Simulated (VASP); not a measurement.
# Ir (Im-3m) in VASP: relaxation of cell and atoms with PBEsol

Aim: the relaxation of cell and atoms of Ir with PBEsol.

Program: VASP 6.6.1. These are calculated values, not measurements. Logs are shortened: lines on timing, memory, paths and dates and some standing lists are left out, and cuts for length are marked.

### Step 1. The cell of the first run

The structure is cubic, space group Im-3m (No. 229). Conventional cell: a = 2.908 Å, b = 2.908 Å, c = 2.908 Å, α = 90.00°, β = 90.00°, γ = 90.00°. Within 3.3 Å of Ir (site symmetry m-3m) lie 14 Ir at 2.52 to 2.91 Å.

This isn't the form of Ir at room conditions, which is fcc.

### Step 2. Relaxation of cell and atoms, PBEsol, target pressure 72 GPa, at which the enthalpy is minimised

INCAR

```
SYSTEM = Ir
PREC = Accurate
ENCUT = 500
EDIFF = 1E-7
ISMEAR = -1
SIGMA = 0.05
LREAL = .FALSE.
LASPH = .TRUE.
NELM = 120
ALGO = Normal
ISIF = 3
LWAVE = .FALSE.
LCHARG = .FALSE.
GGA = PS
IBRION = 2
NSW = 60
EDIFFG = -0.005
PSTRESS = 720.0
GGA_COMPAT = .FALSE.
NELMIN = 4
```

KPOINTS

```
Automatic mesh
0
G
  18 18 18
  0 0 0
```

POSCAR

```
Ir
1.0
   -1.4539045382      1.4539045382      1.4539045382
    1.4539045382     -1.4539045382      1.4539045382
    1.4539045382      1.4539045382     -1.4539045382
Ir
1
Direct
    0.0000000000      0.0000000000      0.0000000000
```

Potentials or basis: VASP PAW PBE potentials, release 64 (Ir).

Command:

```sh
> cat potpaw_PBE.64/Ir/POTCAR > POTCAR
> mpirun -np 1 vasp_std > vasp.out
```

OUTCAR:

```text
SYSTEM = Ir
   PREC = Accurate
   ENCUT = 500
   EDIFF = 1E-7
   ISMEAR = -1
   LREAL = .FALSE.
   LASPH = .TRUE.
   NELM = 120
   ISIF = 3
   GGA = PS
   IBRION = 2
   NSW = 60
   EDIFFG = -0.005
   PSTRESS = 720.0
   NELMIN = 4

 ion  position               nearest neighbor table
   1  0.000  0.000  0.000-

  LATTYP: Found a body centered cubic cell.
 ALAT       =     2.9078090764

  Lattice vectors:

 A1 = (  -1.4539045382,   1.4539045382,   1.4539045382)
 A2 = (   1.4539045382,  -1.4539045382,   1.4539045382)
 A3 = (   1.4539045382,   1.4539045382,  -1.4539045382)

Analysis of symmetry for initial positions (statically):
=====================================================================
 Subroutine PRICEL returns:
 Original cell was already a primitive cell.

 Routine SETGRP: Setting up the symmetry group for a
 body centered cubic supercell.

 Subroutine GETGRP returns: Found 48 space group operations
 (whereof 48 operations were pure point group operations)
 out of a pool of 48 trial point group operations.

The static configuration has the point symmetry O_h .

Analysis of symmetry for dynamics (positions and initial velocities):
=====================================================================
 Subroutine PRICEL returns:
 Original cell was already a primitive cell.

 Routine SETGRP: Setting up the symmetry group for a
 body centered cubic supercell.

 Subroutine GETGRP returns: Found 48 space group operations
 (whereof 48 operations were pure point group operations)
 out of a pool of 48 trial point group operations.

The dynamic configuration has the point symmetry O_h .

 Subroutine INISYM returns: Found 48 space group operations
 (whereof 48 operations are pure point group operations),
 and found     1 'primitive' translations

----------------------------------------------------------------------------------------

                                     Primitive cell

  volume of cell :      12.2933

  direct lattice vectors                    reciprocal lattice vectors
    -1.453904538  1.453904538  1.453904538     0.000000000  0.343901533  0.343901533
     1.453904538 -1.453904538  1.453904538     0.343901533  0.000000000  0.343901533
     1.453904538  1.453904538 -1.453904538     0.343901533  0.343901533  0.000000000

  length of vectors
     2.518236530  2.518236530  2.518236530     0.486350213  0.486350213  0.486350213

  position of ions in fractional coordinates (direct lattice)
     0.000000000  0.000000000  0.000000000

[... 91 lines left out ...]
   EFERMI_NEDOS =   21; number of points for ismear=-14 and -15
   IALGO  =     38    algorithm
   IMIX   =      4    mixing-type and parameters
     AMIX     =   0.40;   BMIX     =  1.00
     AMIX_MAG =   1.60;   BMIX_MAG =  1.00
  volume/ion in A,a.u.               =      12.29        82.96
  Fermi-wavevector in a.u.,A,eV,Ry     =   1.475479  2.788252 29.620415  2.177039
  Thomas-Fermi vector in A             =   2.590123
   LORBIT       =      0    0 simple, 1 ext, 2 COOP (PROOUT), +10 PAW based schemes
   GGA     = PS    functional components
   LHFCALC =     F    Hartree Fock is set to
   AEXX    =    0.0000 exact exchange contribution
   IVDW    =     0    specifies the selected vdW correction
   LEPSILON=     F    determine dielectric tensor
   LRPA    =     F    only Hartree local field effects (RPA)
 conjugate gradient relaxation of ions
 non-spin polarized calculation
  energy-cutoff  :      500.00
  volume of cell :       12.29
 maximum number of plane-waves:       325
   NGX =  9   NGY =  9   NGZ =  9

--------------------------------------- Ionic step        1  -------------------------------------------

 number of electron       9.0000001 magnetization

 Free energy of the ion-electron system (eV)
  ---------------------------------------------------
  ext. energy  EPLUGINS =         0.00000000
  ---------------------------------------------------
  free energy    TOTEN  =        -8.59253207 eV

  energy without entropy =       -8.57262823  energy(sigma->0) =       -8.58258015

------------------------ aborting loop because EDIFF is reached ----------------------------------------

  FORCE on cell =-STRESS in cart. coord.  units (eV):
  Direction    XX          YY          ZZ          XY          YZ          ZX
  --------------------------------------------------------------------------------------
  -------------------------------------------------------------------------------------
  Total        6.9921090      6.9921090      6.9921090      0.0000000      0.0000000     -0.0000000
  in kB      911.2784543    911.2784543    911.2784543      0.0000000      0.0000000     -0.0000000
  external PRESSURE =     191.2784543 kB  Pullay stress =     720.0000000 kB
[... 24 lines left out ...]
--------------------------------------- Ionic step        2  -------------------------------------------

 number of electron       8.9999999 magnetization

 E-fermi :   8.9374     XC(G=0): -13.7077

 val. band max:        8.9357616927   @ k =  -0.1667   0.1667   0.1111
 cond. band min:       8.9398766458   @ k =   0.2778   0.2778   0.0556
 fundamental gap:      0.0041149532
 Fermi energy:         8.9373810095

 k-point     1 :       0.0000    0.0000    0.0000
  band No.  band energies     occupation
      1      -1.3388      2.00000
      2       5.5348      2.00000
      3       5.5348      2.00000
      4       5.5348      2.00000
      5       8.4451      1.99989
      6       8.4451      1.99989
      7      25.8469      0.00000
      8      25.8469      0.00000
[... 322 lines left out ...]
  energy  without entropy=       -8.7566338588  energy(sigma->0) =       -8.76699614

  enthalpy is  TOTEN    =        -3.0873546794 eV   P V=        5.6900037410

[... ionic steps 4 to 10 ...]

--------------------------------------- Ionic step       11  -------------------------------------------

 number of electron       9.0000002 magnetization

------------------------ aborting loop because EDIFF is reached ----------------------------------------
[... 69 lines left out ...]
--------------------------------------- Ionic step       13  -------------------------------------------

 number of electron       9.0000002 magnetization

 Free energy of the ion-electron system (eV)
  ---------------------------------------------------
  ext. energy  EPLUGINS =         0.00000000
  ---------------------------------------------------
  free energy    TOTEN  =        -8.76183178 eV

  energy without entropy =       -8.74118412  energy(sigma->0) =       -8.75150795

 E-fermi :  12.0540     XC(G=0): -14.7590

 val. band max:       12.0477132187   @ k =  -0.2222   0.3889   0.0556
 cond. band min:      12.0563360265   @ k =   0.2222   0.2222   0.1667
 fundamental gap:      0.0086228078
 Fermi energy:        12.0539688188

 k-point     1 :       0.0000    0.0000    0.0000
  band No.  band energies     occupation
      1      -0.1252      2.00000
      2       7.5972      2.00000
      3       7.5972      2.00000
      4       7.5972      2.00000
      5      11.3133      2.00000
      6      11.3133      2.00000
      7      28.9450      0.00000
      8      28.9450      0.00000
[... 285 lines left out ...]
  energy  without entropy=       -8.7411841161  energy(sigma->0) =       -8.75150795

  enthalpy is  TOTEN    =        -3.0875481943 eV   P V=        5.6742835825

 reached required accuracy - stopping structural energy minimisation
```

OSZICAR:

```text
N       E                     dE             d eps       ncg     rms          rms(c)
DAV:   1     0.421734187644E+02    0.42173E+02   -0.45304E+03  3200   0.101E+03
DAV:   2    -0.851895243104E+01   -0.50692E+02   -0.48989E+02  3176   0.211E+02
DAV:   3    -0.903315172221E+01   -0.51420E+00   -0.51217E+00  4104   0.284E+01
[... 87 lines left out ...]
       N       E                     dE             d eps       ncg     rms          rms(c)
DAV:   1    -0.876183222747E+01   -0.52366E-03   -0.14795E-05  3240   0.656E-02    0.916E-03
DAV:   2    -0.876183188781E+01    0.33966E-06   -0.66053E-07  3336   0.118E-02    0.346E-03
DAV:   3    -0.876183179853E+01    0.89283E-07   -0.17763E-07  1568   0.574E-03    0.550E-04
DAV:   4    -0.876183177687E+01    0.21652E-07   -0.12488E-08  1560   0.153E-03
  13 F= -.30875482E+01 E0= -.30772244E+01  d E =-.146239E-05
```

CONTCAR:

```text
Ir
   1.00000000000000
    -1.4669310810839118    1.4669310810839118    1.4669310810839116
     1.4669310810839118   -1.4669310810839118    1.4669310810839116
     1.4669310810839118    1.4669310810839118   -1.4669310810839116
  Ir
     1
Direct
     0.0000000000000000    1.0000000000000000    1.0000000000000000

  0.00000000E+00  0.00000000E+00  0.00000000E+00
```

Wall time 2 min (1 thread of Intel Xeon (Emerald Rapids), shared host); peak memory 0.14 GiB.

What came out:

```
Free energy                                                : -8.7618 eV
Relaxed volume                                             : 12.63 Å³/atom
Relaxed cell                                               : a = 2.541 Å, b = 2.541 Å, c = 2.541 Å, α = 109.47°, β = 109.47°, γ = 109.47°
Space group after relaxing (to 0.1 Å)                      : Im-3m (No. 229)
Energy change on relaxing (the run minimises the enthalpy) : -169.3 meV/atom
Ionic steps                                                : 13
Pressure after relaxing                                    : 72.1 GPa
Band gap on the k mesh                                     : zero (an odd number of electrons rules out a gap without spin polarisation)
```

Step by step:
| step | energy change (eV) | largest force (eV/Å) | pressure (GPa) | volume (Å³) |
| --- | --- | --- | --- | --- |
| 1 | 0.0000 | 0.0000 | 91.13 | 12.29 |
| 2 | -0.5364 | 0.0000 | -10.56 | 15.09 |
| 3 | -0.1848 | 0.0000 | 70.21 | 12.66 |
| 4 | -0.1703 | 0.0000 | 71.93 | 12.63 |
| 5 | -0.1673 | 0.0000 | 72.30 | 12.62 |
| 6 | -0.1675 | 0.0000 | 72.27 | 12.62 |
| 7 | -0.1683 | 0.0000 | 72.18 | 12.62 |
| 8 | -0.1683 | 0.0000 | 72.18 | 12.62 |
| 9 | -0.1683 | 0.0000 | 72.17 | 12.62 |
| 10 | -0.1684 | 0.0000 | 72.17 | 12.62 |
| 11 | -0.1685 | 0.0000 | 72.15 | 12.62 |
| 12 | -0.1688 | 0.0000 | 72.12 | 12.63 |
| 13 | -0.1693 | 0.0000 | 72.06 | 12.63 |

Final structure:
```xyz
1
Lattice="-1.4669 1.4669 1.4669 1.4669 -1.4669 1.4669 1.4669 1.4669 -1.4669" Properties=species:S:1:pos:R:3 pbc="T T T"
Ir    2.9339    0.0000    0.0000
```

Levels at points of the mesh, in eV from the Fermi level:
| k point | band 1 | band 2 | band 3 | band 4 | band 5 | band 6 | band 7 | band 8 |
| --- | --- | --- | --- | --- | --- | --- | --- | --- |
| (0.00, 0.00, 0.00) | -12.18 | -4.46 | -4.46 | -4.46 | -0.74 | -0.74 | 16.89 | 16.89 |
| (0.50, 0.00, 0.00) | -9.10 | -6.73 | -0.89 | -0.36 | -0.04 | 2.88 | 9.69 | 13.02 |
| (0.50, 0.50, 0.50) | -8.77 | -8.77 | 1.95 | 1.95 | 1.95 | 8.46 | 8.46 | 8.46 |

Caveat: the cell is relaxed towards a set pressure, so the run minimises the enthalpy, not the energy; the PAW data sets were made with another functional, which shifts forces and pressure a little; spin-orbit coupling is left out, which moves the levels of the heavy elements.
